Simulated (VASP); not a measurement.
# C (R-3m) in VASP: further runs, part 2 of 2

VASP 6.6.1. The steps go on from the part before.

## Step 5: Single point, PBEsol (9.27 Å³/atom)

This run uses another cell than the first one, of 9.27 Å³/atom.

INCAR

```
PREC = Accurate
ENCUT = 520
EDIFF = 1E-6
ISMEAR = -1
SIGMA = 0.03
LREAL = False
LASPH = True
NELM = 100
ALGO = Normal
ISIF = 2
LWAVE = False
LCHARG = False
GGA = PS
NBANDS = 11
```

KPOINTS

```
regular mesh
0
Gamma
  17 17 17
```

POSCAR

```
C
1.0
    1.2521114092      0.7229068591      3.4126551686
   -1.2521114092      0.7229068591      3.4126551686
    0.0000000000     -1.4458137182      3.4126551686
C
2
Direct
    0.1640000000      0.1640000000      0.1640000000
    0.8360000000      0.8360000000      0.8360000000
```

Potentials or basis: VASP PAW PBE potentials, release 64 (C).

Started as:

```bash
$ cat potpaw_PBE.64/C/POTCAR > POTCAR
$ mpirun -np 1 vasp_std > vasp.out
```

OUTCAR:

```text
PREC = Accurate
   ENCUT = 520
   EDIFF = 1E-6
   ISMEAR = -1
   LREAL = False
   LASPH = True
   NELM = 100
   ISIF = 2
   GGA = PS

 ion  position               nearest neighbor table
   1  0.164  0.164  0.164-   2 1.45   2 1.45   2 1.45
   2  0.836  0.836  0.836-   1 1.45   1 1.45   1 1.45

  LATTYP: Found a trigonal (rhomboedric) cell.
 ALAT       =     3.7062909502
 COS(alpha) =     0.7717362630

  Lattice vectors:

 A1 = (   1.2521114092,   0.7229068591,   3.4126551686)
 A2 = (  -1.2521114092,   0.7229068591,   3.4126551686)
[... 511 lines left out ...]
      6      12.4354      0.00000
      7      13.3540      0.00000
      8      13.9999      0.00000
      9      17.1296      0.00000
     10      25.1406      0.00000
     11      27.5282      0.00000

 [... further k-points ...]
[... 5 lines left out ...]
  --------------------------------------------------------------------------------------
  -------------------------------------------------------------------------------------
  Total       -2.3207651     -2.3207651      0.0440474     -0.0000000     -0.0000000      0.0000000
  in kB     -200.6193378   -200.6193378      3.8076935     -0.0000000     -0.0000000      0.0000000
  external PRESSURE =    -132.4769940 kB  Pullay stress =       0.0000000 kB

 VOLUME and BASIS-vectors are now :
 -----------------------------------------------------------------------------
  energy-cutoff  :      520.00
  volume of cell :       18.53
      direct lattice vectors                 reciprocal lattice vectors
     1.252111409  0.722906859  3.412655169     0.399325488  0.230550678  0.097675656
    -1.252111409  0.722906859  3.412655169    -0.399325488  0.230550678  0.097675656
     0.000000000 -1.445813718  3.412655169     0.000000000 -0.461101356  0.097675656

 POSITION                                       TOTAL-FORCE (eV/Angst)
 -----------------------------------------------------------------------------------
      0.00000      0.00000      1.67903         0.000000     -0.000000      0.893502
      0.00000      0.00000      8.55894         0.000000      0.000000     -0.893502
 -----------------------------------------------------------------------------------
    total drift:                                0.000000     -0.000000      0.000000

  FREE ENERGIE OF THE ION-ELECTRON SYSTEM (eV)
  ---------------------------------------------------
  free  energy   TOTEN  =       -19.2229221838 eV

  energy  without entropy=      -19.2229183276  energy(sigma->0) =      -19.22292026
```

OSZICAR:

```text
N       E                     dE             d eps       ncg     rms          rms(c)
DAV:   1     0.570179384354E+01    0.57018E+01   -0.44842E+03 10990   0.658E+02
DAV:   2    -0.195698746206E+02   -0.25272E+02   -0.23610E+02 14195   0.129E+02
DAV:   3    -0.202173263307E+02   -0.64745E+00   -0.64598E+00 13582   0.174E+01
DAV:   4    -0.202197814247E+02   -0.24551E-02   -0.24548E-02 12597   0.130E+00
DAV:   5    -0.202197908894E+02   -0.94647E-05   -0.94646E-05 13595   0.747E-02    0.596E+00
DAV:   6    -0.194635177213E+02    0.75627E+00   -0.63861E-01 12566   0.455E+00    0.344E+00
DAV:   7    -0.192213933014E+02    0.24212E+00   -0.71322E-01 12961   0.486E+00    0.865E-01
DAV:   8    -0.192230499869E+02   -0.16567E-02   -0.16700E-02 11957   0.822E-01    0.106E-01
DAV:   9    -0.192228726294E+02    0.17736E-03   -0.46758E-04 13123   0.134E-01    0.501E-02
DAV:  10    -0.192229223774E+02   -0.49748E-04   -0.94494E-05 12281   0.641E-02    0.227E-02
DAV:  11    -0.192229221838E+02    0.19355E-06   -0.44013E-06 13173   0.119E-02
   1 F= -.19222922E+02 E0= -.19222920E+02  d E =-.385619E-05
```

stdout:

```text
POSCAR found type information on POSCAR C
 POSCAR found :  1 types and       2 ions
 scaLAPACK will be used
 -----------------------------------------------------------------------------
|                                                                             |
|                                                                             |
|     You enforced a specific xc type in the INCAR file but a different       |
|     I HOPE YOU KNOW WHAT YOU ARE DOING!                                     |
|                                                                             |
 -----------------------------------------------------------------------------

 LDA part: xc-table for (Slater+PW92), standard interpolation
 POSCAR, INCAR and KPOINTS ok, starting setup
 FFT: planning ... GRIDC
 FFT: planning ... GRID_SOFT
 FFT: planning ... GRID
 WAVECAR not read
 entering main loop
```

Run time: 65 s. Hardware: 1 thread of AMD EPYC 9R45 (Zen 5), shared host; peak memory 0.18 GiB.

What came out:

- Free energy: -19.2229 eV
- Pressure: -13.2 GPa
- Largest force: 0.894 eV/Å

Forces in eV/Å, atoms in the order of the input:
```
C    0.000  0.000  0.894
C    0.000  0.000 -0.894
```

Stress tensor (GPa, compression positive):
```
-20.06   0.00   0.00
  0.00 -20.06   0.00
  0.00   0.00   0.38
```

Caveat: the stress differs along the axes, from -20 to 0 GPa; this functional lacks dispersion, which binds layers or chains, so the pressure and a relaxed spacing across them are unreliable; the PAW data sets were made with another functional, which shifts forces and pressure a little.

## Step 6: The runs side by side

```csv
cell,pressure (GPa),largest force (eV/Å)
"a = 3.641 Å, angles 39.8°, 2 atoms",-6.3,0.87
"a = 3.683 Å, angles 39.5°, 2 atoms",-8.7,0.89
"a = 3.646 Å, angles 40.2°, 2 atoms",-13.6,0.87
"a = 3.706 Å, angles 39.5°, 2 atoms",-13.2,0.89
```

Alike in all rows: task single point; level PBEsol; potentials or basis VASP PAW PBE potentials, release 64 (C); no spin polarisation; k mesh 17 × 17 × 17; cutoff (eV) 520; smearing fermi-dirac 0.03 eV.

Caveats: this functional lacks dispersion, which binds layers or chains, so the pressure and a relaxed spacing across them are unreliable; the PAW data sets were made with another functional, which shifts forces and pressure a little; the stress differs along the axes, from -10 to 1 GPa (at least some runs); the stress differs along the axes, from -13 to 1 GPa (at least some runs); the stress differs along the axes, from -21 to 1 GPa (at least some runs); the stress differs along the axes, from -20 to 0 GPa (at least some runs).

Total energies depend on the potentials used, so only differences within one code and one set of settings carry meaning.
